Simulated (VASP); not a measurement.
# TiCo3 (P1) in VASP: notebook

TiCo3 is run at these levels: PBEsol; tasks: single point.

Everything below comes from runs of VASP 6.6.1. Logs are shortened: lines on timing, memory, paths and dates and some standing lists are left out, and cuts for length are marked.

## (1) The cell of the first run

The typed cell holds 4 atoms: a = 3.660 Å, b = 3.646 Å, c = 3.600 Å, α = 90.08°, β = 90.17°, γ = 87.63°.

## (2) Single point, PBEsol, collinear spin, ferrimagnetic start

INCAR reads:

```
PREC = Accurate
ENCUT = 520
EDIFF = 1E-6
ISMEAR = 0
SIGMA = 0.1
LREAL = False
LASPH = True
NELM = 150
ALGO = Normal
ISIF = 2
LWAVE = False
LCHARG = False
ISPIN = 2
MAGMOM = -0.34 1.19 1.14 1.16
LORBIT = 11
LMAXMIX = 4
GGA = PS
NBANDS = 32
```

KPOINTS reads:

```
regular mesh
0
Gamma
  1 1 1
```

POSCAR reads:

```
TiCo3
1.0
    3.6591064345      0.0754268660     -0.0052925882
    0.0754268660      3.6456468905     -0.0024109302
   -0.0052925882     -0.0024109302      3.5996722567
Ti Co
1 3
Direct
    0.0075993681     -0.0237615617     -0.0192210298
    0.0298564329      0.4917147949      0.5033253057
    0.4901663622      0.0268329772      0.5525157989
    0.4890078737      0.5601020124      0.0495260390
```

Potentials or basis: VASP PAW PBE potentials, release 64 (Ti_sv, Co).

Started as:

```console
> cat potpaw_PBE.64/Ti_sv/POTCAR potpaw_PBE.64/Co/POTCAR > POTCAR
> mpirun -np 1 vasp_gam > vasp.out
```

OUTCAR:

```text
PREC = Accurate
   ENCUT = 520
   EDIFF = 1E-6
   ISMEAR = 0
   LREAL = False
   LASPH = True
   NELM = 150
   ISIF = 2
   ISPIN = 2
   LORBIT = 11
   GGA = PS

 ion  position               nearest neighbor table
   1  0.008  0.976  0.981-   4 2.29   3 2.36   3 2.44   2 2.46   4 2.49   2 2.55   2 2.58   2 2.66
                             3 2.72   3 2.80   4 2.80   4 2.83
   2  0.030  0.492  0.503-   3 2.35   4 2.37   1 2.46   1 2.55   4 2.57   1 2.58   4 2.60   3 2.64
                             1 2.66   3 2.66   3 2.72   4 2.80
   3  0.490  0.027  0.553-   2 2.35   1 2.36   1 2.44   4 2.47   4 2.48   2 2.64   4 2.64   4 2.66
                             2 2.66   1 2.72   2 2.72   1 2.80
   4  0.489  0.560  0.050-   1 2.29   2 2.37   3 2.47   3 2.48   1 2.49   2 2.57   2 2.60   3 2.64
                             3 2.66   2 2.80   1 2.80   1 2.83

  LATTYP: Found a triclinic cell.
 ALAT       =     3.6598875833
 B/A-ratio  =     1.3821683243
 C/A-ratio  =     0.9835485033
 COS(alpha) =     0.0011385645
 COS(beta)  =     0.0029298896
 COS(gamma) =     0.6937400365

  Lattice vectors:

 A1 = (   3.6591064345,   0.0754268660,  -0.0052925882)
 A2 = (   3.5836795685,  -3.5702200245,  -0.0028816580)
 A3 = (   0.0052925882,   0.0024109302,  -3.5996722567)

Analysis of symmetry for initial positions (statically):
=====================================================================
 Subroutine PRICEL returns:
 Original cell was already a primitive cell.

 Routine SETGRP: Setting up the symmetry group for a
 triclinic supercell.

 Subroutine GETGRP returns: Found  1 space group operations
 (whereof  1 operations were pure point group operations)
 out of a pool of  2 trial point group operations.

The static configuration has the point symmetry C_1 .

Analysis of symmetry for dynamics (positions and initial velocities):
=====================================================================
 Subroutine PRICEL returns:
 Original cell was already a primitive cell.

 Routine SETGRP: Setting up the symmetry group for a
 triclinic supercell.

 Subroutine GETGRP returns: Found  1 space group operations
 (whereof  1 operations were pure point group operations)
 out of a pool of  2 trial point group operations.

The dynamic configuration has the point symmetry C_1 .

Analysis of structural, dynamic, and magnetic symmetry:
=====================================================================
 Subroutine PRICEL returns:
 Original cell was already a primitive cell.

 Routine SETGRP: Setting up the symmetry group for a
 triclinic supercell.

 Subroutine GETGRP returns: Found  1 space group operations
 (whereof  1 operations were pure point group operations)
 out of a pool of  2 trial point group operations.

The overall configuration has the point symmetry C_1 .

 Subroutine INISYM returns: Found  1 space group operations
 (whereof  1 operations are pure point group operations),
 and found     1 'primitive' translations

----------------------------------------------------------------------------------------

                                     Primitive cell

  volume of cell :      47.9983

  direct lattice vectors                    reciprocal lattice vectors
     3.659106434  0.075426866 -0.005292588     0.273407940 -0.005656429  0.000398202
     0.075426866  3.645646891 -0.002410930    -0.005656429  0.274416887  0.000175478
    -0.005292588 -0.002410930  3.599672257     0.000398202  0.000175478  0.277803772

  length of vectors
     3.659887583  3.646427879  3.599676955     0.273466736  0.274475233  0.277804113

  position of ions in fractional coordinates (direct lattice)
     0.007599368  0.976238438  0.980778970
     0.029856433  0.491714795  0.503325306
     0.490166362  0.026832977  0.552515799
     0.489007874  0.560102012  0.049526039

  ion indices of the primitive-cell ions
   primitive index   ion index
                 1           1
                 2           2
                 3           3
                 4           4

----------------------------------------------------------------------------------------

 KPOINTS: regular mesh

Automatic generation of k-mesh.
 Grid dimensions read from file:
 generate k-points for:    1    1    1

 Generating k-lattice:

  Cartesian coordinates                     Fractional coordinates (reciprocal lattice)
     0.273407940 -0.005656429  0.000398202     1.000000000  0.000000000  0.000000000
    -0.005656429  0.274416887  0.000175478    -0.000000000  1.000000000  0.000000000
     0.000398202  0.000175478  0.277803772     0.000000000  0.000000000  1.000000000

  Length of vectors
     0.273466736  0.274475233  0.277804113

  Shift w.r.t. Gamma in fractional coordinates (k-lattice)
     0.000000000  0.000000000  0.000000000

 Subroutine IBZKPT returns following result:
 ===========================================

 Found      1 irreducible k-points:

 Following reciprocal coordinates:
            Coordinates               Weight
  0.000000  0.000000  0.000000      1.000000
   k-points           NKPTS =      1   k-points in BZ     NKDIM =      1   number of bands    NBANDS=     32
   number of dos      NEDOS =    301   number of ions     NIONS =      4
   total plane-waves  NPLWV =  21952
   dimension x,y,z NGX =    28 NGY =   28 NGZ =   28
   dimension x,y,z NGXF=    56 NGYF=   56 NGZF=   56
   ions per type =               1   3
   NGX,Y,Z   is equivalent  to a cutoff of  12.72, 12.77, 12.93 a.u.
   NGXF,Y,Z  is equivalent  to a cutoff of  25.44, 25.53, 25.86 a.u.
 SYSTEM =  unknown system
   PREC   = accura    normal or accurate (medium, high low for compatibility)
   ISTART =      0    job   : 0-new  1-cont  2-samecut
   ICHARG =      2    charge: 1-file 2-atom 10-const
   ISPIN  =      2    spin polarized calculation?
   LNONCOLLINEAR =      F non collinear calculations
   LSORBIT =      F    spin-orbit coupling
   LASPH  =      T    aspherical Exc in radial PAW
   ENCUT  =  520.0 eV  38.22 Ry    6.18 a.u.   6.80  6.78  6.69*2*pi/ulx,y,z
   NELM   =    150;   NELMIN=  2; NELMDL= -5     # of ELM steps
   EDIFF  = 0.1E-05   stopping-criterion for ELM
   LREAL  =      F    real-space projection
   EDIFFG = 0.1E-04   stopping-criterion for IOM
   NSW    =      0    number of steps for IOM
   IBRION =     -1    ionic relax: 0-MD 1-quasi-New 2-CG
   NFREE  =      0    steps in history (QN), initial steepest desc. (CG)
   ISIF   =      2    stress and relaxation
   ISYM   =      2    0-nonsym 1-usesym 2-fastsym
   POTIM  = 0.5000    time-step for ionic-motion
   TEBEG  =    0.0;   TEEND  =   0.0 temperature during run
   PSTRESS=    0.0 pullay stress
   NELECT =      39.0000    total number of electrons
   NUPDOWN=      -1.0000    fix difference up-down
   EMIN   =  10.00;   EMAX   =-10.00  energy-range for DOS
   EFERMI =   0.00;   METHOD = LEGACY
   ISMEAR =     0;   SIGMA  =   0.10  broadening in eV -4-tet -1-fermi 0-gaus
   EFERMI_NEDOS =   21; number of points for ismear=-14 and -15
   IALGO  =     38    algorithm
   IMIX   =      4    mixing-type and parameters
     AMIX     =   0.40;   BMIX     =  1.00
     AMIX_MAG =   1.60;   BMIX_MAG =  1.00
  volume/ion in A,a.u.               =      12.00        80.98
  Fermi-wavevector in a.u.,A,eV,Ry     =   1.527640  2.886821 31.751688  2.333683
  Thomas-Fermi vector in A             =   2.635508
   LORBIT       =     11    0 simple, 1 ext, 2 COOP (PROOUT), +10 PAW based schemes
   GGA     = PS    functional components
   LHFCALC =     F    Hartree Fock is set to
   AEXX    =    0.0000 exact exchange contribution
   IVDW    =     0    specifies the selected vdW correction
   LEPSILON=     F    determine dielectric tensor
   LRPA    =     F    only Hartree local field effects (RPA)
 spin polarized calculation
 Gauss-broadening in eV      SIGMA  =   0.10
  energy-cutoff  :      520.00
  volume of cell :       48.00
 maximum number of plane-waves:       647
 NGX is ok and might be reduce to    28
   NGX = 13   NGY = 13   NGZ = 13

 number of electron      39.0000014 magnetization       3.4761178

 Free energy of the ion-electron system (eV)
  ---------------------------------------------------
  ext. energy  EPLUGINS =         0.00000000
  ---------------------------------------------------
  free energy    TOTEN  =       -31.10833154 eV

  energy without entropy =      -31.05409992  energy(sigma->0) =      -31.08121573

 E-fermi :  11.9807     XC(G=0): -12.9837

 val. band max:       11.9423349806   @ k =   0.0000   0.0000   0.0000
 cond. band min:      12.0312674574   @ k =   0.0000   0.0000   0.0000
 fundamental gap:      0.0889324767
 Fermi energy:        11.9806944389

 spin component 1

 k-point     1 :       0.0000    0.0000    0.0000
  band No.  band energies     occupation
      1     -45.6646      1.00000
      2     -22.1242      1.00000
      3     -22.0891      1.00000
      4     -22.0637      1.00000
      5       1.5889      1.00000
      6       5.7564      1.00000
[... 23 lines left out ...]
     30      20.5104      0.00000
     31      20.6638      0.00000
 Fermi energy:        11.9806944389

 spin component 2

 k-point     1 :       0.0000    0.0000    0.0000
  band No.  band energies     occupation
      1     -45.4461      1.00000
      2     -21.9757      1.00000
      3     -21.9157      1.00000
      4     -21.7472      1.00000
      5       1.8613      1.00000
      6       6.2283      1.00000
[... 23 lines left out ...]
     30      21.0204      0.00000
     31      21.1426      0.00000
 [bands above 31 left out]

------------------------ aborting loop because EDIFF is reached ----------------------------------------

  FORCE on cell =-STRESS in cart. coord.  units (eV):
  Direction    XX          YY          ZZ          XY          YZ          ZX
  --------------------------------------------------------------------------------------
  -------------------------------------------------------------------------------------
  Total       -7.4457576     -0.1220718     -3.1674432     -1.9882618     -0.6278978     -0.9754754
  in kB     -248.5382462     -4.0747366   -105.7287677    -66.3678740    -20.9591333    -32.5612188
  external PRESSURE =    -119.4472502 kB  Pullay stress =       0.0000000 kB

 VOLUME and BASIS-vectors are now :
 -----------------------------------------------------------------------------
  energy-cutoff  :      520.00
  volume of cell :       48.00
      direct lattice vectors                 reciprocal lattice vectors
     3.659106434  0.075426866 -0.005292588     0.273407940 -0.005656429  0.000398202
     0.075426866  3.645646891 -0.002410930    -0.005656429  0.274416887  0.000175478
    -0.005292588 -0.002410930  3.599672257     0.000398202  0.000175478  0.277803772

 POSITION                                       TOTAL-FORCE (eV/Angst)
 -----------------------------------------------------------------------------------
      0.09625      3.55723      3.52809         0.532743      1.626895      1.878975
      0.14367      1.79366      1.81046         0.690493     -2.545067     -2.793840
      1.79267      0.13346      1.98622        -0.436519     -0.608007      0.828835
      1.83132      2.07870      0.17434        -0.786717      1.526180      0.086030
 -----------------------------------------------------------------------------------
    total drift:                                0.000356      0.000249     -0.000153

  FREE ENERGIE OF THE ION-ELECTRON SYSTEM (eV)
  ---------------------------------------------------
  free  energy   TOTEN  =       -31.1083315355 eV

  energy  without entropy=      -31.0540999220  energy(sigma->0) =      -31.08121573

 total charge

# of ion       s       p       d       tot
------------------------------------------
    1        2.254   6.007   2.383  10.645
    2        0.480   0.174   7.731   8.385
    3        0.470   0.213   7.701   8.385
    4        0.465   0.222   7.719   8.406
--------------------------------------------------
tot          3.670   6.616  25.534  35.820

 magnetization (x)

# of ion       s       p       d       tot
------------------------------------------
    1        0.001   0.038   0.197   0.236
    2        0.010   0.047   0.776   0.833
    3        0.003   0.102   1.110   1.216
    4        0.003   0.100   0.942   1.046
--------------------------------------------------
tot          0.017   0.288   3.025   3.330
```

Wall time 83 s (1 thread of Intel Xeon 8259CL, shared host); peak memory 0.16 GiB.

What came out:

| Property | Result |
| --- | --- |
| Free energy | -31.1083 eV |
| Pressure | -11.9 GPa |
| Largest force | 3.842 eV/Å |
| Net moment | 3.48 μB per cell |
| Site moments | Ti +0.24; Co +0.83, +1.22, +1.05 μB |
| Valence electrons inside the program's atomic spheres | Ti 10.64; Co 8.38, 8.41 (each value once) |

Forces on the atoms (eV/Å):
```
Ti   0.533  1.627  1.879
Co   0.690 -2.545 -2.794
Co  -0.437 -0.608  0.829
Co  -0.787  1.526  0.086
```

Levels at points of the mesh, in eV from the Fermi level:
Spin up:
```
           k point  band 19  band 20  band 21  band 22  band 23  band 24
(0.00, 0.00, 0.00)    -1.28    -1.09    -0.35     0.05     0.56     1.52
```
Spin down:
```csv
k point,band 15,band 16,band 17,band 18,band 19,band 20,band 21,band 22
"(0.00, 0.00, 0.00)",-1.14,-0.96,-0.80,-0.04,0.11,0.29,0.47,0.49
```

Caveat: the k points lie up to 1.75 Å⁻¹ apart; the PAW data sets were made with another functional, which shifts forces and pressure a little.

(Continued in part 2 of 2.)
